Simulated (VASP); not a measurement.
Input of a VASP 6.6.1 run:

Contents of INCAR:

```
SYSTEM = MgSi10N16
ALGO = Normal ; EDIFF = 1E-6
ENCUT = 520 ; GGA = PE
GGA_COMPAT = .FALSE. ; ISIF = 2
ISMEAR = -1 ; LASPH = .TRUE.
LCHARG = .FALSE. ; LREAL = .FALSE.
LWAVE = .FALSE. ; NBANDS = 80
NELECT = 126.0 ; NELM = 120
PREC = Accurate ; SIGMA = 0.01
```

The input KPOINTS:

```
Automatic mesh
0
Gamma
  1 1 1
  0.25 0.25 0.25
```

POSCAR

```
MgSi10N16
1.0
    7.6633664400      0.0000000000      0.0000000000
   -3.8316832200      6.6366700100      0.0000000000
    0.0000000000      0.0000000000      5.8523085700
Si Mg N
10 1 16
Direct
    0.2217631975      0.8332222322      0.3742140343
    0.8118527218      0.5764808246      0.1327525695
    0.1806805880      0.4062808601      0.3650913096
    0.5888782180      0.7611745035      0.3756430430
    0.7578220054      0.1632375873      0.1199808574
    0.2139343715      0.8375873731      0.8849528247
    0.8240055124      0.5851830804      0.6278874321
    0.1763902863      0.4193447913      0.8724237519
    0.5549089066      0.7062823664      0.8767567429
    0.7705737583      0.1633084059      0.6327467111
    0.4122069155      0.2396397587      0.6420726035
    0.3295577365      0.6715202042      0.3750634427
    0.6776590409      0.3276918992      0.1327380453
    0.9626293663      0.6615209124      0.3773109318
    0.2764673652      0.9645026784      0.1309296991
    0.6786124748      0.7071926121      0.1326604691
    0.3523021812      0.3352640702      0.3619552822
    0.0291505052      0.3164421309      0.1166218411
    0.7006107057      0.0231004404      0.3771550959
    0.3147070304      0.6804266286      0.8765962933
    0.6972462037      0.3342139954      0.6369301884
    0.9552702228      0.6661857518      0.8826662057
    0.2638844585      0.9513295057      0.6290421901
    0.6793748702      0.7050138086      0.6194994602
    0.3952471148      0.4182452941      0.8703982265
    0.0366971677      0.3147986862      0.6213289946
    0.6944402805      0.0092633806      0.8756207809
```

Potentials or basis: VASP PAW PBE potentials, release 64 (Si, Mg, N).

Launch:

```console
$ cat potpaw_PBE.64/Si/POTCAR potpaw_PBE.64/Mg/POTCAR potpaw_PBE.64/N/POTCAR > POTCAR
$ mpirun -np 1 vasp_std > vasp.out
```

**Question.** What does it give for the largest force?

**Answer.** 0.289 eV/Å.

Forces in eV/Å, atoms in the order of the input:
```
Si   0.008 -0.021 -0.180
Si  -0.023  0.061 -0.114
Si   0.005  0.084 -0.015
Si  -0.002 -0.158  0.034
Si   0.098 -0.018 -0.070
Si   0.054 -0.031  0.282
Si  -0.025  0.129 -0.035
Si  -0.090  0.071 -0.011
Si  -0.043 -0.054  0.013
Si   0.197 -0.062 -0.015
Mg  -0.026  0.005  0.023
N   -0.151 -0.008  0.082
N    0.001  0.027 -0.168
N    0.016  0.016  0.014
N    0.035 -0.087 -0.066
N   -0.021 -0.026  0.004
N   -0.081  0.105  0.025
N   -0.089 -0.074  0.247
N   -0.010  0.130 -0.009
N    0.012 -0.056  0.054
N    0.020  0.024 -0.137
N    0.009  0.034 -0.007
N    0.039  0.004 -0.046
N    0.009  0.004  0.029
N    0.203 -0.120 -0.059
N   -0.122 -0.104  0.173
N   -0.021  0.127 -0.052
```

Caveat: the cell carries a net charge on a neutralising background, which shifts energy and pressure.

Run time: the PBE single point behind this (27 atoms in its input) took 6.8 min on one MPI rank of Intel Xeon (Emerald Rapids). The host was shared, so the time is rough.
